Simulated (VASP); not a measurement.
# CaI (P1) in VASP: notebook, part 2 of 2

VASP 6.6.1. The steps go on from the part before.

### 3 Single point, PBE

This run uses another cell than the first one, of 33.61 Å³/atom.

File INCAR:

```
SYSTEM = CaI
PREC = Accurate
ENCUT = 500
EDIFF = 1E-6
ISMEAR = 1
SIGMA = 0.1
LREAL = .FALSE.
LASPH = .TRUE.
NELM = 120
ALGO = Normal
ISIF = 2
LWAVE = .FALSE.
LCHARG = .FALSE.
GGA = PE
NBANDS = 16
GGA_COMPAT = .FALSE.
```

File KPOINTS:

```
Automatic mesh
0
G
  6 6 4
  0 0 0
```

File POSCAR:

```
CaI
1.0
    4.0941336100      0.0319865108     -0.0772608011
   -2.0193631323      3.5842861992      0.0654904839
   -0.0852574288      0.0342227712      4.5621509708
Ca I
1 1
Direct
    0.9945300000      0.9648400000      0.5352200000
    0.6675400000      0.3620100000      0.0058100000
```

Potentials or basis: VASP PAW PBE potentials, release 64 (Ca_sv, I).

Command:

```bash
cat potpaw_PBE.64/Ca_sv/POTCAR potpaw_PBE.64/I/POTCAR > POTCAR
mpirun -np 1 vasp_std > vasp.out
```

OUTCAR:

```text
SYSTEM = CaI
   PREC = Accurate
   ENCUT = 500
   EDIFF = 1E-6
   ISMEAR = 1
   LREAL = .FALSE.
   LASPH = .TRUE.
   NELM = 120
   ISIF = 2
   GGA = PE

 ion  position               nearest neighbor table
   1  0.995  0.965  0.535-   2 3.04   2 3.21   2 3.27
   2  0.668  0.362  0.006-   1 3.04   1 3.21   1 3.27

  LATTYP: Found a triclinic cell.
 ALAT       =     4.1145138256
 B/A-ratio  =     1.7501393287
 C/A-ratio  =     1.5176310402
 COS(alpha) =     0.0007508782
 COS(beta)  =     0.3406295075
 COS(gamma) =     0.8674247387

  Lattice vectors:

 A1 = (   2.0193631323,  -3.5842861992,  -0.0654904839)
 A2 = (  -0.0554073454,  -7.2005589092,  -0.0537201667)
 A3 = (   4.1793910388,  -0.0022362604,  -4.6394117719)

Analysis of symmetry for initial positions (statically):
=====================================================================
 Subroutine PRICEL returns:
 Original cell was already a primitive cell.

 Routine SETGRP: Setting up the symmetry group for a
 triclinic supercell.

 Subroutine GETGRP returns: Found  1 space group operations
 (whereof  1 operations were pure point group operations)
 out of a pool of  2 trial point group operations.

The static configuration has the point symmetry C_1 .

[... 162 lines left out ...]

 val. band max:        5.7728444125   @ k =  -0.0000   0.1667   0.2500
 cond. band min:       5.7824743472   @ k =   0.1667   0.1667   0.5000
 fundamental gap:      0.0096299347
 Fermi energy:         5.7801283804

 k-point     1 :       0.0000    0.0000    0.0000
  band No.  band energies     occupation
      1     -36.6562      2.00000
      2     -17.7398      2.00000
      3     -17.6371      2.00000
      4     -17.6204      2.00000
      5      -9.4880      2.00000
      6       0.8420      2.00000
[... 433 lines left out ...]
      3     -17.7011      2.00000
      4     -17.6424      2.00000
      5      -8.9491      2.00000
      6      -0.5600      2.00000
[... 8 lines left out ...]
     15       9.7313      0.00000
     16      10.5480      0.00000

 [... further k-points ...]

------------------------ aborting loop because EDIFF is reached ----------------------------------------

  FORCE on cell =-STRESS in cart. coord.  units (eV):
  Direction    XX          YY          ZZ          XY          YZ          ZX
  --------------------------------------------------------------------------------------
  -------------------------------------------------------------------------------------
  Total        0.1218619      0.5199315      0.3006161      0.0606285     -0.4250491      0.2611263
  in kB        2.9047928     12.3934840      7.1657157      1.4451870    -10.1317944      6.2244053
  external PRESSURE =       7.4879975 kB  Pullay stress =       0.0000000 kB

 VOLUME and BASIS-vectors are now :
 -----------------------------------------------------------------------------
  energy-cutoff  :      500.00
  volume of cell :       67.21
      direct lattice vectors                 reciprocal lattice vectors
     4.094133610  0.031986511 -0.077260801     0.243248121  0.136980098  0.003518268
    -2.019363132  3.584286199  0.065490484    -0.002210405  0.277789080 -0.002125130
    -0.085257429  0.034222771  4.562150971     0.004151179 -0.001667930  0.219284940

 POSITION                                       TOTAL-FORCE (eV/Angst)
 -----------------------------------------------------------------------------------
      2.07774      3.50839      2.42810        -0.109010      0.419311     -0.382935
      2.00147      1.31910     -0.00136         0.109010     -0.419311      0.382935
 -----------------------------------------------------------------------------------
    total drift:                               -0.000280      0.000379     -0.000353

  FREE ENERGIE OF THE ION-ELECTRON SYSTEM (eV)
  ---------------------------------------------------
  free  energy   TOTEN  =        -5.3052670202 eV

  energy  without entropy=       -5.3033102538  energy(sigma->0) =       -5.30461476
```

OSZICAR:

```text
N       E                     dE             d eps       ncg     rms          rms(c)
DAV:   1     0.117575189533E+03    0.11758E+03   -0.73925E+03  2432   0.880E+02
DAV:   2     0.160835199777E+01   -0.11597E+03   -0.11119E+03  3080   0.241E+02
DAV:   3    -0.524911259533E+01   -0.68575E+01   -0.68069E+01  4504   0.491E+01
DAV:   4    -0.536677278418E+01   -0.11766E+00   -0.11735E+00  2784   0.632E+00
DAV:   5    -0.537079264349E+01   -0.40199E-02   -0.40179E-02  3896   0.896E-01    0.426E+00
DAV:   6    -0.530595908921E+01    0.64834E-01   -0.12307E-01  2976   0.259E+00    0.269E+00
DAV:   7    -0.530566467507E+01    0.29441E-03   -0.71353E-02  3168   0.209E+00    0.630E-01
DAV:   8    -0.530515397977E+01    0.51070E-03   -0.90337E-03  2928   0.833E-01    0.898E-02
DAV:   9    -0.530523218511E+01   -0.78205E-04   -0.51816E-04  3784   0.155E-01    0.425E-02
DAV:  10    -0.530525918409E+01   -0.26999E-04   -0.51699E-05  2568   0.560E-02    0.127E-02
DAV:  11    -0.530526631379E+01   -0.71297E-05   -0.83598E-06  3248   0.193E-02    0.440E-03
DAV:  12    -0.530526702018E+01   -0.70640E-06   -0.14162E-06  2496   0.825E-03
   1 F= -.53052670E+01 E0= -.53046148E+01  d E =-.195677E-02
```

stdout:

```text
POSCAR found type information on POSCAR CaI
 POSCAR found :  2 types and       2 ions
 scaLAPACK will be used
 LDA part: xc-table for (Slater+PW92), standard interpolation
 POSCAR, INCAR and KPOINTS ok, starting setup
 FFT: planning ... GRIDC
 FFT: planning ... GRID_SOFT
 FFT: planning ... GRID
 WAVECAR not read
 entering main loop
```

It took 95 s on 1 thread of Intel Xeon 8481C, shared host; peak memory 0.22 GiB.

What came out:

```yaml
Free_energy: -5.3053 eV
Pressure: 0.7 GPa
Largest_force: 0.578 eV/Å
Band_gap_on_the_k_mesh: zero (an odd number of electrons rules out a gap without spin polarisation)
```

Forces in eV/Å, atoms in the order of the input:
```
Ca  -0.109  0.419 -0.383
I    0.109 -0.419  0.383
```

Levels at points of the mesh, in eV from the Fermi level:
```
           k point  band 5  band 6  band 7  band 8  band 9  band 10  band 11  band 12
(0.00, 0.00, 0.00)  -15.27   -4.94   -3.84   -3.65   -1.51     0.52     1.92     2.28
(0.50, 0.00, 0.00)  -14.76   -6.53   -4.78   -4.26   -0.10     0.99     1.80     2.30
(0.00, 0.50, 0.00)  -14.75   -6.61   -4.87   -4.14   -0.21     1.03     2.07     2.53
(0.50, 0.50, 0.00)  -14.75   -6.44   -4.68   -4.40   -0.20     1.04     1.68     1.92
(0.00, 0.00, 0.50)  -15.04   -6.70   -3.86   -3.43    1.09     1.41     1.65     1.96
(0.50, 0.00, 0.50)  -14.70   -6.11   -5.71   -4.34   -0.64     1.45     2.17     3.09
(0.00, 0.50, 0.50)  -14.73   -6.13   -5.68   -4.23   -0.66     1.62     2.20     3.17
(0.50, 0.50, 0.50)  -14.66   -6.10   -5.74   -4.56   -0.54     1.52     2.20     3.15
```

Caveat: spin-orbit coupling is left out, which moves the levels of the heavy elements; an odd number of electrons without spin polarisation forces a metal; a magnetic or distorted state may lie lower.
